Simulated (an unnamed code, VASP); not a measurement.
**Two plane-wave programs on Pd4Pt**

```
CELL_PARAMETERS angstrom
5.27719 0.00000 0.00000
-2.63859 4.57018 0.00000
0.00000 0.00000 4.96980
ATOMIC_POSITIONS crystal
Pd 0.50000 0.00000 0.00000
Pd 0.00000 0.50000 0.00000
Pd 0.50000 0.50000 0.00000
Pd 0.00000 0.00000 0.50000
Pt 0.00000 0.00000 0.00000
```

Alike in both runs: functional PBE; k mesh 5 × 5 × 3; occupations gaussian, width 0.2 eV; no spin polarisation.

The unnamed code relaxed the structure, and its values are those at the end. VASP's run is a single point on that final structure, the one shown.

```csv
,VASP,unnamed code
version,VASP 6.6.1,unnamed code
potentials or method,"VASP PAW PBE potentials, release 64 (Pd, Pt)","scalar-relativistic, plane waves, PAW"
plane-wave cutoff (eV),520,420
valence electrons in the cell,50,90
```

The unnamed code gave:

- gap on the k mesh at the Fermi level (eV): none
- pressure (GPa): 0.0

Question: Which values does VASP return?

Answer: gap on the k mesh at the Fermi level (eV): none; pressure (GPa): -0.3.

A gap of «none» marks a metal or a gap that the smearing closes. The functional is the same, so the differences come from potentials, cutoffs and numerics. VASP's potentials hold 50 valence electrons a cell and the unnamed code's 90, so a difference there can come from the potentials and not from the codes.

The k mesh is coarse, so the values compare programs but aren't converged. Neither program's run includes spin-orbit coupling.

Time and hardware:

- unnamed code: 28 s of wall time on 1 thread of an Intel Xeon Platinum 8488C (Sapphire Rapids), started by `dft run input.yaml --threads 1 --pin off --max-ram 2560MiB --backend cpu --events-out ev --progress --plain --runs-dir out`.

Each run was timed once on a shared host, so it is rough. The unnamed code's time covers its whole relaxation, of 13 steps. The unnamed code was a development build. These times show the scale of the cost.
